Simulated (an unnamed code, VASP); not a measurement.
One calculation of B2N3O, two programs

```
B N O
1.0
     2.08010    1.20094    4.54894
    -2.08010    1.20094    4.54894
     0.00000   -2.40189    4.54894
B N O
2 3 1
Cartesian
  0.0000 0.0000 5.4675
  0.0000 0.0000 8.1794
  -1.0400 -0.6005 4.5489
  0.0000 1.2009 4.5489
  1.0400 -0.6005 4.5489
  0.0000 0.0000 6.8234
```

Change from the starting cell: species swapped into the Nd2Al3Ga type (R-3m, No. 166).

Alike in both runs: functional PBE; k mesh 12 × 12 × 12; occupations gaussian, width 0.1 eV; no spin polarisation.

The unnamed code relaxed the structure, and its values are those at the end. VASP's run is a single point on that final structure, the one shown.

```csv
,VASP,unnamed code
version,VASP 6.6.1,unnamed code
potentials or method,"VASP PAW PBE potentials, release 64 (B, N, O)","scalar-relativistic, plane waves, PAW"
plane-wave cutoff (eV),520,420
valence electrons in the cell,27,27
```

The unnamed code gave:

| Property | Result |
| --- | --- |
| gap on the k mesh at the Fermi level (eV) | none |
| pressure (GPa) | 0.0 |
| rms of the force components (eV/Å) | 0.000 |

Task: Estimate VASP's values.

Result: gap on the k mesh at the Fermi level (eV): none; pressure (GPa): -0.1; rms of the force components (eV/Å): 0.005.

A gap of «none» marks a metal or a gap that the smearing closes. With one functional, cell and mesh, what is left measures potentials, basis and numerics.

Run times:

|  | unnamed code | VASP |
| --- | --- | --- |
| wall time | 105 s | not given |
| run on | 1 thread | 1 core |
| processor | Intel Xeon at 2.7 GHz | Intel Xeon 6975P-C (Granite Rapids) |
| launch command | `dft run input.yaml --threads 1 --pin off --max-ram 2560MiB --backend cpu --events-out ev --progress --plain --runs-dir out` | `mpirun -np 1 vasp_std > vasp.out` |

Each run was timed once on a shared host, so it is rough. The unnamed code's time covers its whole relaxation, of 7 steps. The unnamed code was a development build. These times show the scale of the cost.
